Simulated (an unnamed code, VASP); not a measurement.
**Two plane-wave programs on ZrPbO3**

POSCAR

```
ZrPbO3
1.0
    4.1360075147      0.0000000000      0.0000000000
    0.0000000000      4.1360075147      0.0000000000
    0.0000000000      0.0000000000      4.1360075147
Pb Zr O
1 1 3
Direct
    0.0000000000      0.0000000000      0.0000000000
    0.5000000000      0.5000000000      0.5000000000
    0.5000000000      0.5000000000      0.0000000000
    0.5000000000      0.0000000000      0.5000000000
    0.0000000000      0.5000000000      0.5000000000
```

File INCAR.step1:

```
SYSTEM = ZrPbO3
PREC = Accurate ; ENCUT = 660
ISMEAR = 0 ; SIGMA = 0.05
LREAL = .False. ; LASPH = .True.
NELM = 120 ; NBANDS = 30
GGA = PE ; ALGO = Normal
EDIFF = 1E-5 ; LWAVE = .True.
LCHARG = .False. ; GGA_COMPAT = .False.
```

INCAR.step2

```
SYSTEM = ZrPbO3
PREC = Accurate ; ENCUT = 660
EDIFF = 1E-6 ; ISMEAR = 0
SIGMA = 0.05 ; LREAL = .False.
LASPH = .True. ; NELM = 120
ALGO = Normal ; ISIF = 2
LWAVE = .False. ; LCHARG = .True.
METAGGA = R2SCAN ; LMIXTAU = .True.
LELF = .True. ; LVHAR = .True.
NBANDS = 30 ; ISTART = 1
GGA_COMPAT = .False.
```

File KPOINTS:

```
regular mesh
0
Gamma
  4 4 4
  0 0 0
```

Input for the unnamed code:

```yaml
crystal:
  lattice:
    - [4.1360075147, 0.0, 0.0]
    - [0.0, 4.1360075147, 0.0]
    - [0.0, 0.0, 4.1360075147]
  atoms:
    - { symbol: Pb, position: [0.0, 0.0, 0.0] }
    - { symbol: Zr, position: [0.5, 0.5, 0.5] }
    - { symbol: O, position: [0.5, 0.5, 0.0] }
    - { symbol: O, position: [0.5, 0.0, 0.5] }
    - { symbol: O, position: [0.0, 0.5, 0.5] }
basis:
  ecutwfc: 500
kpoints:
  mp_grid: { grid: [4, 4, 4] }
hamiltonian:
  xc: r2scan
scf:
  occupations: { method: gaussian, width: 0.05 }
output:
  forces: true
  stress: true
  eigenvalues: true
```

Alike in both runs: task single point; functional r2SCAN; k mesh 4 × 4 × 4; occupations gaussian, width 0.05 eV; no spin polarisation.

|  | VASP | unnamed code |
| --- | --- | --- |
| version | VASP 6.6.1 | unnamed code |
| potentials or method | VASP PAW PBE potentials, release 64 (Pb_d, Zr_sv, O) | scalar-relativistic, plane waves, PAW |
| plane-wave cutoff (eV) | 660 | 500 |
| valence electrons in the cell | 44 | 44 |

The unnamed code gave:

| Item | Value |
| --- | --- |
| gap on the k mesh at the Fermi level (eV) | 2.89 |
| least direct gap on the mesh (eV) | 2.89 |
| pressure (GPa) | 3.1 |

**Question.** What did VASP give for the same quantities?

**Answer.** gap on the k mesh at the Fermi level (eV): 2.89; least direct gap on the mesh (eV): 2.89; pressure (GPa): 3.2.

VASP's potentials were made for PBE, not for r2SCAN.

Neither program's run includes spin-orbit coupling.

Time and hardware:

- unnamed code: 2.2 s of wall time on 2 threads of an Arm Neoverse V1, started by `dft run input.yaml --threads 2 --pin off --max-ram 7168MiB --backend cpu --events-out ev --progress --plain --runs-dir out`.

Each time is that of a single run on a host shared with other jobs, which can slow it. A run may also have computed things that aren't shown. The unnamed code was a development build.
